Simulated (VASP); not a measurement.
# Li (Im-3m) in VASP: single point with r2SCAN

Aim: the single point of Li with r2SCAN.

Everything below comes from runs of VASP 6.6.1. Logs are shortened: lines on timing, memory, paths and dates and some standing lists are left out, and cuts for length are marked.

**1. The cell of the first run**

It takes space group Im-3m (No. 229, cubic). The conventional cell has a = 3.490 Å, b = 3.490 Å, c = 3.490 Å, α = 90.00°, β = 90.00°, γ = 90.00°. Li (site symmetry m-3m) has 14 Li at 3.02 to 3.49 Å within 4.0 Å.

**2. Single point, r2SCAN**

Contents of POSCAR:

```
Li
1.0
   -1.7450006979      1.7450006979      1.7450006979
    1.7450006979     -1.7450006979      1.7450006979
    1.7450006979      1.7450006979     -1.7450006979
Li
1
Direct
    0.0000000000      0.0000000000      0.0000000000
```

Contents of INCAR.step1:

```
SYSTEM = Li
PREC     = Accurate       ! precision mode
ENCUT    = 830            ! plane-wave cutoff, eV
ISMEAR   = 0              ! smearing method
SIGMA    = 0.05           ! smearing width, eV
LREAL    = .FALSE.        ! projectors in reciprocal space
LASPH    = .TRUE.         ! aspherical terms in the spheres
NELM     = 120            ! most SCF steps
NBANDS   = 8              ! bands
GGA      = PE             ! functional
ALGO     = Normal         ! electronic algorithm
EDIFF    = 1E-5           ! SCF threshold, eV
LWAVE    = .TRUE.         ! write WAVECAR
LCHARG   = .FALSE.        ! write CHGCAR
GGA_COMPAT= .FALSE.
```

Contents of INCAR.step2:

```
SYSTEM = Li
PREC     = Accurate       ! precision mode
ENCUT    = 830            ! plane-wave cutoff, eV
EDIFF    = 1E-6           ! SCF threshold, eV
ISMEAR   = 0              ! smearing method
SIGMA    = 0.05           ! smearing width, eV
LREAL    = .FALSE.        ! projectors in reciprocal space
LASPH    = .TRUE.         ! aspherical terms in the spheres
NELM     = 120            ! most SCF steps
ALGO     = Normal         ! electronic algorithm
ISIF     = 2              ! what is computed and relaxed
LWAVE    = .FALSE.        ! write WAVECAR
LCHARG   = .FALSE.        ! write CHGCAR
METAGGA  = R2SCAN         ! meta-GGA
LMIXTAU  = .TRUE.       
NBANDS   = 8              ! bands
ISTART   = 1            
GGA_COMPAT= .FALSE.
```

Contents of KPOINTS:

```
Automatic mesh
0
G
  14 14 14
  0 0 0
```

Potentials or basis: VASP PAW PBE potentials, release 64 (Li_sv).

On the command line:

```
cat potpaw_PBE.64/Li_sv/POTCAR > POTCAR
cp INCAR.step1 INCAR
mpirun -np 1 vasp_std > vasp.out
cp INCAR.step2 INCAR
mpirun -np 1 vasp_std > vasp.out
```

OUTCAR:

```text
SYSTEM = Li
   PREC = Accurate
   ENCUT = 830
   EDIFF = 1E-6
   ISMEAR = 0
   LREAL = .FALSE.
   LASPH = .TRUE.
   NELM = 120
   ISIF = 2
   METAGGA = R2SCAN
   ISTART = 1

 ion  position               nearest neighbor table
   1  0.000  0.000  0.000-

  LATTYP: Found a body centered cubic cell.
 ALAT       =     3.4900013958

  Lattice vectors:

 A1 = (  -1.7450006979,   1.7450006979,   1.7450006979)
 A2 = (   1.7450006979,  -1.7450006979,   1.7450006979)
 A3 = (   1.7450006979,   1.7450006979,  -1.7450006979)

Analysis of symmetry for initial positions (statically):
=====================================================================
 Subroutine PRICEL returns:
 Original cell was already a primitive cell.

 Routine SETGRP: Setting up the symmetry group for a
 body centered cubic supercell.

 Subroutine GETGRP returns: Found 48 space group operations
 (whereof 48 operations were pure point group operations)
 out of a pool of 48 trial point group operations.

The static configuration has the point symmetry O_h .

Analysis of symmetry for dynamics (positions and initial velocities):
=====================================================================
 Subroutine PRICEL returns:
 Original cell was already a primitive cell.

 Routine SETGRP: Setting up the symmetry group for a
 body centered cubic supercell.

 Subroutine GETGRP returns: Found 48 space group operations
 (whereof 48 operations were pure point group operations)
 out of a pool of 48 trial point group operations.

The dynamic configuration has the point symmetry O_h .

 Subroutine INISYM returns: Found 48 space group operations
 (whereof 48 operations are pure point group operations),
 and found     1 'primitive' translations

----------------------------------------------------------------------------------------

                                     Primitive cell

  volume of cell :      21.2543

  direct lattice vectors                    reciprocal lattice vectors
    -1.745000698  1.745000698  1.745000698     0.000000000  0.286532837  0.286532837
     1.745000698 -1.745000698  1.745000698     0.286532837  0.000000000  0.286532837
     1.745000698  1.745000698 -1.745000698     0.286532837  0.286532837  0.000000000

  length of vectors
     3.022429868  3.022429868  3.022429868     0.405218624  0.405218624  0.405218624

  position of ions in fractional coordinates (direct lattice)
     0.000000000  0.000000000  0.000000000

  ion indices of the primitive-cell ions
   primitive index   ion index
                 1           1

----------------------------------------------------------------------------------------

 KPOINTS: Automatic mesh

Automatic generation of k-mesh.
 Grid dimensions read from file:
 generate k-points for:   14   14   14

 Generating k-lattice:

  Cartesian coordinates                     Fractional coordinates (reciprocal lattice)
     0.000000000  0.020466631  0.020466631     0.071428571  0.000000000  0.000000000
     0.020466631  0.000000000  0.020466631     0.000000000  0.071428571  0.000000000
     0.020466631  0.020466631  0.000000000     0.000000000  0.000000000  0.071428571

  Length of vectors
     0.028944187  0.028944187  0.028944187

  Shift w.r.t. Gamma in fractional coordinates (k-lattice)
     0.000000000  0.000000000  0.000000000

 Subroutine IBZKPT returns following result:
 ===========================================

 Found    104 irreducible k-points:

 Following reciprocal coordinates:
            Coordinates               Weight
  0.000000  0.000000  0.000000      1.000000
  0.071429  0.000000  0.000000     12.000000
  0.142857  0.000000  0.000000     12.000000
  0.214286  0.000000  0.000000     12.000000
  0.285714  0.000000  0.000000     12.000000
  0.357143  0.000000  0.000000     12.000000
[... 16 lines left out ...]
  0.285714  0.285714  0.000000     24.000000
  0.357143  0.285714  0.000000     24.000000
 [... further k-points ...]
   k-points           NKPTS =    104   k-points in BZ     NKDIM =    104   number of bands    NBANDS=      8
   number of dos      NEDOS =    301   number of ions     NIONS =      1
   total plane-waves  NPLWV =  21952
   dimension x,y,z NGX =    28 NGY =   28 NGZ =   28
   dimension x,y,z NGXF=    56 NGYF=   56 NGZF=   56
   ions per type =               1
   NGX,Y,Z   is equivalent  to a cutoff of  15.40, 15.40, 15.40 a.u.
   NGXF,Y,Z  is equivalent  to a cutoff of  30.80, 30.80, 30.80 a.u.
 SYSTEM =  Li
   PREC   = accura    normal or accurate (medium, high low for compatibility)
   ISTART =      1    job   : 0-new  1-cont  2-samecut
   ICHARG =      0    charge: 1-file 2-atom 10-const
   ISPIN  =      1    spin polarized calculation?
   LNONCOLLINEAR =      F non collinear calculations
   LSORBIT =      F    spin-orbit coupling
   LASPH  =      T    aspherical Exc in radial PAW
   ENCUT  =  830.0 eV  61.00 Ry    7.81 a.u.   7.10  7.10  7.10*2*pi/ulx,y,z
   NELM   =    120;   NELMIN=  2; NELMDL=  0     # of ELM steps
   EDIFF  = 0.1E-05   stopping-criterion for ELM
   LREAL  =      F    real-space projection
   EDIFFG = 0.1E-04   stopping-criterion for IOM
   NSW    =      0    number of steps for IOM
   IBRION =     -1    ionic relax: 0-MD 1-quasi-New 2-CG
   NFREE  =      0    steps in history (QN), initial steepest desc. (CG)
   ISIF   =      2    stress and relaxation
   ISYM   =      2    0-nonsym 1-usesym 2-fastsym
   POTIM  = 0.5000    time-step for ionic-motion
   TEBEG  =    0.0;   TEEND  =   0.0 temperature during run
   PSTRESS=    0.0 pullay stress
   NELECT =       3.0000    total number of electrons
   NUPDOWN=      -1.0000    fix difference up-down
   EMIN   =  10.00;   EMAX   =-10.00  energy-range for DOS
   EFERMI =   0.00;   METHOD = LEGACY
   ISMEAR =     0;   SIGMA  =   0.05  broadening in eV -4-tet -1-fermi 0-gaus
   EFERMI_NEDOS =   21; number of points for ismear=-14 and -15
   IALGO  =     38    algorithm
   IMIX   =      4    mixing-type and parameters
     AMIX     =   0.40;   BMIX     =  1.00
     AMIX_MAG =   1.60;   BMIX_MAG =  1.00
  volume/ion in A,a.u.               =      21.25       143.43
  Fermi-wavevector in a.u.,A,eV,Ry     =   0.852379  1.610764  9.885323  0.726551
  Thomas-Fermi vector in A             =   1.968658
   LORBIT       =      0    0 simple, 1 ext, 2 COOP (PROOUT), +10 PAW based schemes
   METAGGA = R2SCAN    functional components
   LHFCALC =     F    Hartree Fock is set to
   AEXX    =    0.0000 exact exchange contribution
   IVDW    =     0    specifies the selected vdW correction
   LEPSILON=     F    determine dielectric tensor
   LRPA    =     F    only Hartree local field effects (RPA)
 non-spin polarized calculation
 Gauss-broadening in eV      SIGMA  =   0.05
  energy-cutoff  :      830.00
  volume of cell :       21.25
 maximum number of plane-waves:      1169
   NGX = 15   NGY = 15   NGZ = 15

 number of electron       3.0000001 magnetization

 Free energy of the ion-electron system (eV)
  ---------------------------------------------------
  ext. energy  EPLUGINS =         0.00000000
  ---------------------------------------------------
  free energy    TOTEN  =        -2.38158870 eV

  energy without entropy =       -2.38041424  energy(sigma->0) =       -2.38100147

 E-fermi :   0.4967     XC(G=0):  -7.3244

 val. band max:        0.4879650614   @ k =   0.2857   0.2143   0.0000
 cond. band min:       0.5190938133   @ k =  -0.3571   0.4286   0.1429
 fundamental gap:      0.0311287519
 Fermi energy:         0.4967122444

 k-point     1 :       0.0000    0.0000    0.0000
  band No.  band energies     occupation
      1     -47.6626      2.00000
      2      -3.2922      2.00000
      3      16.3019      0.00000
      4      16.3019      0.00000
      5      16.3019      0.00000
      6      20.4530      0.00000
      7      20.4530      0.00000
      8      20.4530      0.00000

 k-point     2 :       0.0714    0.0000    0.0000
  band No.  band energies     occupation
      1     -47.6617      2.00000
      2      -3.1888      2.00000
      3      15.4805      0.00000
      4      15.7219      0.00000
      5      16.0952      0.00000
      6      19.2707      0.00000
      7      19.3217      0.00000
      8      20.8208      0.00000

 k-point     3 :       0.1429    0.0000    0.0000
  band No.  band energies     occupation
      1     -47.6594      2.00000
      2      -2.8786      2.00000
      3      13.3466      0.00000
      4      14.6435      0.00000
      5      15.5330      0.00000
      6      17.9030      0.00000
      7      18.3835      0.00000
      8      20.5333      0.00000

 k-point     4 :       0.2143    0.0000    0.0000
  band No.  band energies     occupation
      1     -47.6560      2.00000
      2      -2.3621      2.00000
      3      10.8665      0.00000
      4      13.6072      0.00000
      5      14.8083      0.00000
      6      16.7056      0.00000
      7      18.0944      0.00000
      8      20.8262      0.00000

 k-point     5 :       0.2857    0.0000    0.0000
  band No.  band energies     occupation
      1     -47.6522      2.00000
      2      -1.6442      2.00000
      3       8.5005      0.00000
      4      12.7571      0.00000
      5      14.1215      0.00000
      6      15.7663      0.00000
      7      18.0737      0.00000
      8      21.5378      0.00000
[... 177 lines left out ...]
 k-point    22 :       0.3571    0.2143    0.0000
  band No.  band energies     occupation
      1     -47.6443      2.00000
      2       1.4801      0.00000
      3       4.1437      0.00000
      4       7.9963      0.00000
      5      11.9329      0.00000
      6      18.7116      0.00000
      7      20.5837      0.00000
      8      22.6399      0.00000

 k-point    23 :       0.2857    0.2857    0.0000
  band No.  band energies     occupation
      1     -47.6442      2.00000
      2       1.5581      0.00000
      3       4.3940      0.00000
      4       7.3455      0.00000
      5      11.9033      0.00000
      6      19.4425      0.00000
      7      20.3546      0.00000
      8      22.6150      0.00000

 k-point    24 :       0.3571    0.2857    0.0000
  band No.  band energies     occupation
      1     -47.6436      2.00000
      2       2.3965      0.00000
      3       3.5025      0.00000
      4       7.0505      0.00000
      5      11.8297      0.00000
      6      19.8048      0.00000
      7      21.2201      0.00000
      8      21.2271      0.00000

 [... further k-points ...]
[... 5 lines left out ...]
  --------------------------------------------------------------------------------------
  -------------------------------------------------------------------------------------
  Total       -0.0330704     -0.0330704     -0.0330704      0.0000000      0.0000000     -0.0000000
  in kB       -2.4928918     -2.4928918     -2.4928918      0.0000000      0.0000000     -0.0000000
  external PRESSURE =      -2.4928918 kB  Pullay stress =       0.0000000 kB

 VOLUME and BASIS-vectors are now :
 -----------------------------------------------------------------------------
  energy-cutoff  :      830.00
  volume of cell :       21.25
      direct lattice vectors                 reciprocal lattice vectors
    -1.745000698  1.745000698  1.745000698     0.000000000  0.286532837  0.286532837
     1.745000698 -1.745000698  1.745000698     0.286532837  0.000000000  0.286532837
     1.745000698  1.745000698 -1.745000698     0.286532837  0.286532837  0.000000000

 POSITION                                       TOTAL-FORCE (eV/Angst)
 -----------------------------------------------------------------------------------
      0.00000      0.00000      0.00000         0.000000      0.000000      0.000000
 -----------------------------------------------------------------------------------
    total drift:                               -0.000000     -0.000000     -0.000000

  FREE ENERGIE OF THE ION-ELECTRON SYSTEM (eV)
  ---------------------------------------------------
  free  energy   TOTEN  =        -2.3815886986 eV

  energy  without entropy=       -2.3804142358  energy(sigma->0) =       -2.38100147
```

It took 3.6 min on 1 thread of Intel Xeon (Emerald Rapids), shared host; peak memory 0.17 GiB.

What came out:

```yaml
Free_energy: -2.3816 eV
Pressure: -0.2 GPa
Band_gap_on_the_k_mesh: zero (an odd number of electrons rules out a gap without spin polarisation)
```

Caveat: the PAW data sets were made with another functional, which shifts forces and pressure a little.

The gap in the log of VASP goes by the Fermi energy; the results here count the filled bands.